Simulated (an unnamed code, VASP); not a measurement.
One calculation of Rh, two programs

```
Rh
1.0
     0.00000    1.85401    1.99663
     1.85401    0.00000    1.99663
     1.85401    1.85401    0.00000
Rh
1
Direct
  0.00000 0.00000 0.00000
```

Change from the starting cell: strain -0.025 along x and y, +0.050 along z, atoms carried along.

Alike in both runs: task single point; functional PBE; k mesh 22 × 22 × 22; occupations gaussian, width 0.15 eV; no spin polarisation.

|  | VASP | unnamed code |
| --- | --- | --- |
| version | VASP 6.6.1 | unnamed code |
| potentials or method | VASP PAW PBE potentials, release 64 (Rh_pv) | scalar-relativistic, plane waves, PAW |
| plane-wave cutoff (eV) | 520 | 420 |
| valence electrons in the cell | 15 | 17 |

The unnamed code gave:

* gap on the k mesh at the Fermi level (eV): none
* pressure (GPa): 7.3
* traceless stress, the component that is largest in VASP (GPa): -12.73

Q: What did VASP give for the same quantities?

A: gap on the k mesh at the Fermi level (eV): none; pressure (GPa): 7.2; traceless stress, the component that is largest in VASP (GPa): -12.69.

A gap of «none» marks a metal or a gap that the smearing closes. The functional is the same, so the differences come from potentials, cutoffs and numerics. VASP's potentials hold 15 valence electrons a cell and the unnamed code's 17, so a difference there can come from the potentials and not from the codes.

Time and hardware:

- unnamed code: 5.2 s of wall time on 1 thread of an Intel Xeon Platinum 8488C (Sapphire Rapids), started by `dft run input.yaml --threads 1 --pin off --max-ram 2560MiB --backend cpu --events-out ev --progress --plain --runs-dir out`.

Each run was timed once on a shared host, so it is rough. A run may also have computed things that aren't shown. The unnamed code was a development build.
